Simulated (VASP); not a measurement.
Set up this calculation in VASP 6.6.1, as the native input.

```yaml
Task: single point
Functional: PBE
Potentials_or_basis: VASP PAW PBE potentials, release 64 (Mg, Ti_sv, N)
Cutoff: 600 eV
k_mesh: 4 × 4 × 4
Occupations: gaussian, width 0.15 eV
Spin: collinear spin
Starting_moments: "[0.0, 0.0, 1.0, 0.0, 0.0] μB"
Dipole_correction: no
Further_INCAR_settings: ALGO = Normal; EDIFF = 1e-06; NBANDS = 25
```

The structure of Mg2TiN2 lies in POSCAR:

```
Mg2TiN2
1.0
   -1.9852740487      1.9852740487      3.9526661440
    1.9852740487     -1.9852740487      3.9526661440
    1.9852740487      1.9852740487     -3.9526661440
Mg Ti N
2 1 2
Direct
    0.3287357967      0.3287357967      0.0000000000
    0.6712642033      0.6712642033      0.0000000000
    0.0000000000      0.0000000000      0.0000000000
    0.2500000000      0.7500000000      0.5000000000
    0.7500000000      0.2500000000      0.5000000000
```

The cell was generated, and may not be a known phase.

These files were run (other wordings do the same):

INCAR

```
SYSTEM = Mg2TiN2
PREC = Accurate ; ENCUT = 600
EDIFF = 1E-6 ; ISMEAR = 0
SIGMA = 0.15 ; LREAL = .FALSE.
LASPH = .TRUE. ; NELM = 200
ALGO = Normal ; ISIF = 2
LWAVE = .FALSE. ; LCHARG = .FALSE.
ISPIN = 2 ; MAGMOM = 0 0 1 0 0
LORBIT = 11 ; LMAXMIX = 4
GGA = PE ; NBANDS = 25
GGA_COMPAT = .FALSE.
```

KPOINTS

```
Automatic mesh
0
G
  4 4 4
  0 0 0
```

Potentials or basis: VASP PAW PBE potentials, release 64 (Mg, Ti_sv, N).

Launch:

```bash
$ cat potpaw_PBE.64/Mg/POTCAR potpaw_PBE.64/Ti_sv/POTCAR potpaw_PBE.64/N/POTCAR > POTCAR
$ mpirun -np 1 vasp_std > vasp.out
```

It gave:

- Pressure: -0.6 GPa
- Largest force: 0.152 eV/Å
- Band gap on the k mesh: zero (filled and empty bands overlap)
- Net moment: 0.00 μB per cell
- Valence electrons inside the program's atomic spheres: Mg 0.49; Ti 10.01; N 3.62

Caveat: the k points lie up to 0.44 Å⁻¹ apart.

Wall time 2.4 min on 1 thread of Intel(R) Xeon(R) Processor (Emerald Rapids), on a shared host, peak memory 0.29 GiB.
